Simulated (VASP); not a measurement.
# TaMoSeS3 (an interface model) in VASP: single point with PBEsol+D3(BJ)

Aim: the single point of TaMoSeS3 (an interface model) with PBEsol+D3(BJ).

Program: VASP 6.6.1. These are calculated values, not measurements. Logs are shortened: lines on timing, memory, paths and dates and some standing lists are left out, and cuts for length are marked.

## 1. The cell of the first run

The cell holds layers of an interface, 6 atoms: a = 3.225 Å, b = 3.225 Å, c = 24.520 Å, α = 90.00°, β = 90.00°, γ = 120.00°.

## 2. Single point, PBEsol+D3(BJ)

The input, INCAR:

```
SYSTEM = TaMoSeS3
PREC = Accurate ; ENCUT = 400
EDIFF = 1E-6 ; ISMEAR = 0
SIGMA = 0.04 ; LREAL = .FALSE.
LASPH = .TRUE. ; NELM = 120
ALGO = Normal ; ISIF = 2
LWAVE = .FALSE. ; LCHARG = .FALSE.
LDIPOL = .TRUE. ; IDIPOL = 3
DIPOL = 0.5 0.5 0.500 ; GGA = PS
IVDW = 12 ; NBANDS = 34
GGA_COMPAT = .FALSE. ; NELMDL = -8
```

The input, KPOINTS:

```
Automatic mesh
0
G
  12 12 1
  0 0 0
```

The input, POSCAR:

```
TaMoSeS3
1.0
    3.2248399540      0.0000000000      0.0000000000
   -1.6124199770      2.7927933233      0.0000000000
    0.0000000000      0.0000000000     24.5200000000
S Ta Se Mo
3 1 1 1
Direct
    0.6666666667      0.3333333333      0.3153458558
    0.6666666667      0.3333333333      0.4440185281
    0.0000000000      0.0000000000      0.6834879563
    0.3333333333      0.6666666667      0.3800694172
    0.0000000000      0.0000000000      0.5533455334
    0.3333333333      0.6666666667      0.6216935575
```

Potentials or basis: VASP PAW PBE potentials, release 64 (S, Ta_pv, Se, Mo_sv).

Launch:

```
> cat potpaw_PBE.64/S/POTCAR potpaw_PBE.64/Ta_pv/POTCAR potpaw_PBE.64/Se/POTCAR potpaw_PBE.64/Mo_sv/POTCAR > POTCAR
> mpirun -np 1 vasp_std > vasp.out
```

OUTCAR:

```text
SYSTEM = TaMoSeS3
   PREC = Accurate
   ENCUT = 400
   EDIFF = 1E-6
   ISMEAR = 0
   LREAL = .FALSE.
   LASPH = .TRUE.
   NELM = 120
   ISIF = 2
   GGA = PS
   IVDW = 12
   NELMDL = -8
 IVDW          = 12

 ion  position               nearest neighbor table
   1  0.667  0.333  0.315-   4 2.45   4 2.45   4 2.45
   2  0.667  0.333  0.444-   4 2.43   4 2.43   4 2.43
   3  0.000  0.000  0.683-   6 2.40   6 2.40   6 2.40
   4  0.333  0.667  0.380-   2 2.43   2 2.43   2 2.43   1 2.45   1 2.45   1 2.45
   5  0.000  0.000  0.553-   6 2.51   6 2.51   6 2.51
   6  0.333  0.667  0.622-   3 2.40   3 2.40   3 2.40   5 2.51   5 2.51   5 2.51

  LATTYP: Found a hexagonal cell.
 ALAT       =     3.2248399540
 C/A-ratio  =     7.6034781105

  Lattice vectors:

 A1 = (   3.2248399540,   0.0000000000,   0.0000000000)
 A2 = (  -1.6124199770,   2.7927933233,   0.0000000000)
 A3 = (   0.0000000000,   0.0000000000,  24.5200000000)

Analysis of symmetry for initial positions (statically):
=====================================================================
 Subroutine PRICEL returns:
 Original cell was already a primitive cell.

 Routine SETGRP: Setting up the symmetry group for a
 hexagonal supercell.

 Subroutine GETGRP returns: Found  6 space group operations
 (whereof  6 operations were pure point group operations)
 out of a pool of 24 trial point group operations.

The static configuration has the point symmetry C_3v.

Analysis of symmetry for dynamics (positions and initial velocities):
=====================================================================
 Subroutine PRICEL returns:
 Original cell was already a primitive cell.

 Routine SETGRP: Setting up the symmetry group for a
 hexagonal supercell.

 Subroutine GETGRP returns: Found  6 space group operations
 (whereof  6 operations were pure point group operations)
 out of a pool of 24 trial point group operations.

The dynamic configuration has the point symmetry C_3v.

 Subroutine INISYM returns: Found  6 space group operations
 (whereof  6 operations are pure point group operations),
 and found     1 'primitive' translations

----------------------------------------------------------------------------------------

                                     Primitive cell

  volume of cell :     220.8348

  direct lattice vectors                    reciprocal lattice vectors
     3.224839954  0.000000000  0.000000000     0.310092908  0.179032224  0.000000000
    -1.612419977  2.792793323  0.000000000     0.000000000  0.358064448  0.000000000
     0.000000000  0.000000000 24.520000000     0.000000000  0.000000000  0.040783034

  length of vectors
     3.224839954  3.224839954 24.520000000     0.358064448  0.358064448  0.040783034

  position of ions in fractional coordinates (direct lattice)
     0.666666667  0.333333333  0.315345856
     0.666666667  0.333333333  0.444018528
     0.000000000  0.000000000  0.683487956
     0.333333333  0.666666667  0.380069417
     0.000000000  0.000000000  0.553345533
     0.333333333  0.666666667  0.621693558

  ion indices of the primitive-cell ions
   primitive index   ion index
                 1           1
                 2           2
                 3           3
                 4           4
                 5           5
                 6           6

----------------------------------------------------------------------------------------

 KPOINTS: Automatic mesh

Automatic generation of k-mesh.
 Grid dimensions read from file:
 generate k-points for:   12   12    1

 Generating k-lattice:

  Cartesian coordinates                     Fractional coordinates (reciprocal lattice)
     0.025841076  0.014919352  0.000000000     0.083333333  0.000000000  0.000000000
     0.000000000  0.029838704  0.000000000     0.000000000  0.083333333  0.000000000
     0.000000000  0.000000000  0.040783034     0.000000000  0.000000000  1.000000000

  Length of vectors
     0.029838704  0.029838704  0.040783034

  Shift w.r.t. Gamma in fractional coordinates (k-lattice)
     0.000000000  0.000000000  0.000000000

 Subroutine IBZKPT returns following result:
 ===========================================

 Found     19 irreducible k-points:

 Following reciprocal coordinates:
            Coordinates               Weight
  0.000000  0.000000  0.000000      1.000000
  0.083333 -0.000000  0.000000      6.000000
  0.166667 -0.000000  0.000000      6.000000
  0.250000  0.000000  0.000000      6.000000
  0.333333 -0.000000  0.000000      6.000000
  0.416667 -0.000000  0.000000      6.000000
[... 11 lines left out ...]
  0.333333  0.250000  0.000000     12.000000
  0.333333  0.333333  0.000000      2.000000
   k-points           NKPTS =     19   k-points in BZ     NKDIM =     19   number of bands    NBANDS=     34
   number of dos      NEDOS =    301   number of ions     NIONS =      6
   total plane-waves  NPLWV =  92160
   dimension x,y,z NGX =    24 NGY =   24 NGZ =  160
   dimension x,y,z NGXF=    48 NGYF=   48 NGZF=  320
   ions per type =               3   1   1   1
   NGX,Y,Z   is equivalent  to a cutoff of  12.37, 12.37, 10.85 a.u.
   NGXF,Y,Z  is equivalent  to a cutoff of  24.74, 24.74, 21.70 a.u.
 SYSTEM =  TaMoSeS3
   PREC   = accura    normal or accurate (medium, high low for compatibility)
   ISTART =      0    job   : 0-new  1-cont  2-samecut
   ICHARG =      2    charge: 1-file 2-atom 10-const
   ISPIN  =      1    spin polarized calculation?
   LNONCOLLINEAR =      F non collinear calculations
   LSORBIT =      F    spin-orbit coupling
   LASPH  =      T    aspherical Exc in radial PAW
   ENCUT  =  400.0 eV  29.40 Ry    5.42 a.u.   5.26  5.26 39.99*2*pi/ulx,y,z
   NELM   =    120;   NELMIN=  2; NELMDL= -8     # of ELM steps
   EDIFF  = 0.1E-05   stopping-criterion for ELM
   LREAL  =      F    real-space projection
   EDIFFG = 0.1E-04   stopping-criterion for IOM
   NSW    =      0    number of steps for IOM
   IBRION =     -1    ionic relax: 0-MD 1-quasi-New 2-CG
   NFREE  =      0    steps in history (QN), initial steepest desc. (CG)
   ISIF   =      2    stress and relaxation
   ISYM   =      2    0-nonsym 1-usesym 2-fastsym
   POTIM  = 0.5000    time-step for ionic-motion
   TEBEG  =    0.0;   TEEND  =   0.0 temperature during run
   PSTRESS=    0.0 pullay stress
   NELECT =      49.0000    total number of electrons
   NUPDOWN=      -1.0000    fix difference up-down
   EMIN   =  10.00;   EMAX   =-10.00  energy-range for DOS
   EFERMI =   0.00;   METHOD = LEGACY
   ISMEAR =     0;   SIGMA  =   0.04  broadening in eV -4-tet -1-fermi 0-gaus
   EFERMI_NEDOS =   21; number of points for ismear=-14 and -15
   IALGO  =     38    algorithm
   IMIX   =      4    mixing-type and parameters
     AMIX     =   0.40;   BMIX     =  1.00
     AMIX_MAG =   1.60;   BMIX_MAG =  1.00
  volume/ion in A,a.u.               =      36.81       248.38
  Fermi-wavevector in a.u.,A,eV,Ry     =   0.991101  1.872908 13.364735  0.982280
  Thomas-Fermi vector in A             =   2.122818
   LORBIT       =      0    0 simple, 1 ext, 2 COOP (PROOUT), +10 PAW based schemes
   GGA     = PS    functional components
   LHFCALC =     F    Hartree Fock is set to
   AEXX    =    0.0000 exact exchange contribution
   IVDW    =    12    specifies the selected vdW correction
   LEPSILON=     F    determine dielectric tensor
   LRPA    =     F    only Hartree local field effects (RPA)
 non-spin polarized calculation
 Gauss-broadening in eV      SIGMA  =   0.04
  energy-cutoff  :      400.00
  volume of cell :      220.83
 maximum number of plane-waves:      4032
 NGX is ok and might be reduce to    24
   NGX = 11   NGY = 11   NGZ = 79

 dipolmoment           0.000000      0.000000      0.000737 electrons x Angstroem

 number of electron      49.0000008 magnetization

 dipolmoment           0.000000      0.000000     -0.002607 electrons x Angstroem

 Free energy of the ion-electron system (eV)
  ---------------------------------------------------
  ext. energy  EPLUGINS =         0.00000000
  ---------------------------------------------------
  free energy    TOTEN  =       -47.03099504 eV

  energy without entropy =      -47.02916520  energy(sigma->0) =      -47.03008012

 E-fermi :  -0.0546     XC(G=0):  -5.9137

 val. band max:       -0.0896139695   @ k =   0.2500   0.0000   0.0000
 cond. band min:      -0.0458069893   @ k =   0.0000   0.0000   0.0000
 fundamental gap:      0.0438069801
 Fermi energy:        -0.0546276503

 k-point     1 :       0.0000    0.0000    0.0000
  band No.  band energies     occupation
      1     -60.8044      2.00000
      2     -35.0152      2.00000
      3     -34.7952      2.00000
      4     -34.7952      2.00000
      5     -34.2710      2.00000
      6     -34.0812      2.00000
[... 26 lines left out ...]
     33       3.5519      0.00000
     34       5.1686      0.00000

 k-point     2 :       0.0833   -0.0000    0.0000
  band No.  band energies     occupation
      1     -60.8022      2.00000
      2     -35.0106      2.00000
      3     -34.8185      2.00000
      4     -34.8005      2.00000
      5     -34.2653      2.00000
      6     -34.1110      2.00000
[... 26 lines left out ...]
     33       3.7676      0.00000
     34       5.5294      0.00000

 k-point     3 :       0.1667   -0.0000    0.0000
  band No.  band energies     occupation
      1     -60.7963      2.00000
      2     -34.9979      2.00000
      3     -34.8808      2.00000
      4     -34.8149      2.00000
      5     -34.2497      2.00000
      6     -34.1913      2.00000
[... 26 lines left out ...]
     33       4.2951      0.00000
     34       5.9707      0.00000
[... 519 lines left out ...]
 k-point    18 :       0.3333    0.2500    0.0000
  band No.  band energies     occupation
      1     -60.7690      2.00000
      2     -35.0726      2.00000
      3     -34.9691      2.00000
      4     -34.9391      2.00000
      5     -34.4354      2.00000
      6     -34.3049      2.00000
[... 26 lines left out ...]
     33       5.9500      0.00000
     34       6.4805      0.00000

 k-point    19 :       0.3333    0.3333    0.0000
  band No.  band energies     occupation
      1     -60.7679      2.00000
      2     -35.0485      2.00000
      3     -35.0073      2.00000
      4     -34.9368      2.00000
      5     -34.4030      2.00000
      6     -34.3552      2.00000
[... 26 lines left out ...]
     33       6.1495      0.00000
     34       6.4251      0.00000

------------------------ aborting loop because EDIFF is reached ----------------------------------------

 vacuum level on the upper side and lower side of the slab       (xc-potential included)        -0.547        -0.505

 Edisp (eV)   -2.02047

 E8    (eV) :    -1.3421

  FORCE on cell =-STRESS in cart. coord.  units (eV):
  Direction    XX          YY          ZZ          XY          YZ          ZX
  --------------------------------------------------------------------------------------
  -------------------------------------------------------------------------------------
  Total       0.01563     0.01563     0.04413     0.00000    -0.00000     0.00000
  in kB       0.11336     0.11336     0.32015     0.00000    -0.00000     0.00000
  external pressure =        0.18 kB  Pullay stress =        0.00 kB

 VOLUME and BASIS-vectors are now :
 -----------------------------------------------------------------------------
  energy-cutoff  :      400.00
  volume of cell :      220.83
      direct lattice vectors                 reciprocal lattice vectors
     3.224839954  0.000000000  0.000000000     0.310092908  0.179032224  0.000000000
    -1.612419977  2.792793323  0.000000000     0.000000000  0.358064448  0.000000000
     0.000000000  0.000000000 24.520000000     0.000000000  0.000000000  0.040783034

 POSITION                                       TOTAL-FORCE (eV/Angst)
 -----------------------------------------------------------------------------------
      1.61242      0.93093      7.73228        -0.000000      0.000000     -0.022859
      1.61242      0.93093     10.88733         0.000000      0.000000      0.022395
      0.00000      0.00000     16.75912         0.000000      0.000000      0.007756
     -0.00000      1.86186      9.31930        -0.000000      0.000000     -0.003739
      0.00000      0.00000     13.56803         0.000000      0.000000     -0.041805
     -0.00000      1.86186     15.24393         0.000000     -0.000000      0.038251
 -----------------------------------------------------------------------------------
    total drift:                                0.000000     -0.000000      0.001090

  FREE ENERGIE OF THE ION-ELECTRON SYSTEM (eV)
  ---------------------------------------------------
  free  energy   TOTEN  =       -49.0514695063 eV

  energy  without entropy=      -49.0496396632  energy(sigma->0) =      -49.05055458

 vacuum level on the upper side and lower side of the slab         5.415         5.452
```

It took 5.7 min on 1 thread of Intel Xeon 8259CL, shared host; peak memory 0.37 GiB.

Results:

* Free energy: -49.0515 eV
* Largest force: 0.042 eV/Å
* Band gap on the k mesh: zero (an odd number of electrons rules out a gap without spin polarisation)
* Dispersion energy per atom: -0.337 eV

Forces on the atoms (eV/Å):
```
S    0.000  0.000 -0.023
S    0.000  0.000  0.022
S    0.000  0.000  0.008
Ta   0.000  0.000 -0.004
Se   0.000  0.000 -0.042
Mo   0.000  0.000  0.038
```

Caveat: the PAW data sets were made with another functional, which shifts forces and pressure a little; spin-orbit coupling is left out, which moves the levels of the heavy elements; an odd number of electrons without spin polarisation forces a metal; a magnetic or distorted state may lie lower.

The gap in the log of VASP goes by the Fermi energy; the results here count the filled bands.